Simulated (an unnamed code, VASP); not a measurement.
**Two plane-wave programs on Mn**

```
Mn
1.0
     0.00000    2.83921    2.83921
     2.83921    0.00000    2.83921
     2.83921    2.83921    0.00000
Mn
2
Direct
  0.12500 0.12500 0.12500
  0.87500 0.87500 0.87500
```

Alike in both runs: task single point; functional r2SCAN; k mesh 11 × 11 × 11; occupations fermi-dirac, width 0.05 eV; collinear spin.

```csv
,VASP,unnamed code
version,VASP 6.6.1,unnamed code
potentials or method,"VASP PAW PBE potentials, release 64 (Mn_pv)","plane waves (500 eV) with PAW, scalar-relativistic"
plane-wave cutoff (eV),520,500
valence electrons in the cell,26,30
```

```tsv
	VASP	unnamed code	unnamed code less VASP
pressure (GPa)	-1.6	-1.7	-0.10
net moment per atom (μB)	0.00	0.00	0.000
size of the moment on the site where the two differ most (μB)	3.87	3.74	-0.133
```

VASP's potentials were made for PBE, not for r2SCAN. Site moments also hang on the region over which each program counts them. VASP's potentials hold 26 valence electrons a cell and the unnamed code's 30, so a difference there can come from the potentials and not from the codes. The unnamed code's warnings: stability check not made.

Run times:

|  | VASP | unnamed code |
| --- | --- | --- |
| wall time | not given | 42 s |
| run on | 1 core | 1 thread |
| processor | Intel Xeon Platinum 8375C (Ice Lake) | Intel Xeon Platinum 8259CL (Skylake/Cascade Lake) |
| launch command | `mpirun -np 1 vasp_std > vasp.out` | `dft run input.yaml --threads 1 --pin off --max-ram 3584MiB --backend cpu --events-out ev --progress --plain --runs-dir out` |

Each run was timed once on a host shared with other jobs, which can slow it. A run may also have computed things that aren't shown. The unnamed code was a development build.
